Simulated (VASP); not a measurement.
BAs:

```
B As
1.0
     0.00000    2.38394    2.38394
     2.38394    0.00000    2.38394
     2.38394    2.38394    0.00000
B As
1 1
Cartesian
  0.0000 0.0000 0.0000
  3.6959 3.5759 3.5759
```

This cell differs from its parent crystal: atom 2 (As) moved 0.12 Å along x.

Base run:

| Property | Result |
| --- | --- |
| Program | VASP 6.6.1 |
| Functional | PBEsol |
| Potentials or basis | VASP PAW PBE potentials, release 64 (B, As) |
| Cutoff | 520 eV |
| k mesh | 12 × 12 × 12 |
| Occupations | gaussian, width 0.05 eV |
| Spin | no spin polarisation |

Its results: band gap on the k mesh 0.10 eV, indirect (least direct gap 1.77 eV); pressure 1.8 GPa; largest force 1.984 eV/Å.

The run is repeated on the same cell with these changes: potentials or basis from VASP PAW PBE potentials, release 64 (B, As) to VASP PAW PBE potentials, release 64 (B, As_d); cutoff from 520 eV to 600 eV; further incar settings from ALGO = Normal; EDIFF = 1e-07; NBANDS = 11 to ALGO = Normal; EDIFF = 1e-06; NBANDS = 16; valence electrons from 8 to 18. What comes out?

Band gap on the k mesh 0.11 eV, indirect (least direct gap 1.78 eV); pressure 0.7 GPa; largest force 1.944 eV/Å.

Caveats: the PAW data sets were made with another functional, which shifts forces and pressure a little.

A k mesh can miss the band edges.

Cost: of two timed runs behind this (PBEsol single point; inputs of 2 atoms), the shorter took 31 s of wall time and the longer 70 s, on one MPI rank of Intel Xeon 6975P-C (Granite Rapids) or Intel Xeon Platinum 8488C (Sapphire Rapids). Launch command: `mpirun -np 1 vasp_std > vasp.out`. The hosts were shared with other jobs.
